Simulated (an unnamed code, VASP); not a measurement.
## One calculation of KBe5C2, two programs

```
CELL_PARAMETERS angstrom
5.93585 0.00000 0.00000
-2.96792 5.14059 0.00000
0.00000 0.00000 3.41542
ATOMIC_POSITIONS crystal
K 0.00000 0.00000 0.00000
Be 0.33333 0.66667 0.00000
Be 0.00000 0.50000 0.50000
Be 0.50000 0.50000 0.50000
Be 0.50000 0.00000 0.50000
Be 0.66667 0.33333 0.00000
C 0.33333 0.66667 0.50000
C 0.66667 0.33333 0.50000
```

Alike in both runs: functional PBE; k mesh 6 × 6 × 12; occupations gaussian, width 0.1 eV; no spin polarisation.

The unnamed code relaxed the structure, and its values are those at the end. VASP's run is a single point on that final structure, the one shown.

```csv
,VASP,unnamed code
version,VASP 6.6.1,unnamed code
potentials or method,"VASP PAW PBE potentials, release 64 (K_sv, Be, C)","scalar-relativistic, plane waves, PAW"
plane-wave cutoff (eV),520,420
valence electrons in the cell,27,27
```

|  | VASP | unnamed code | unnamed code less VASP |
| --- | --- | --- | --- |
| gap on the k mesh at the Fermi level (eV) | none | none | - |
| pressure (GPa) | 0.1 | 0.0 | -0.09 |

A gap of «none» marks a metal or a gap that the smearing closes.

Cost of the runs:

|  | unnamed code | VASP |
| --- | --- | --- |
| wall time | 35 s | not given |
| run on | 1 thread | 1 core |
| processor | Intel Xeon Platinum 8375C (Ice Lake) | Intel Xeon Platinum 8488C (Sapphire Rapids) |
| launch command | `dft run input.yaml --threads 1 --pin off --max-ram 2048MiB --backend cpu --events-out ev --progress --plain --runs-dir out` | `mpirun -np 1 vasp_std > vasp.out` |

Each time is that of a single run on a shared host, so it is rough. The unnamed code's time covers its whole relaxation, of 7 steps. The unnamed code was a development build.
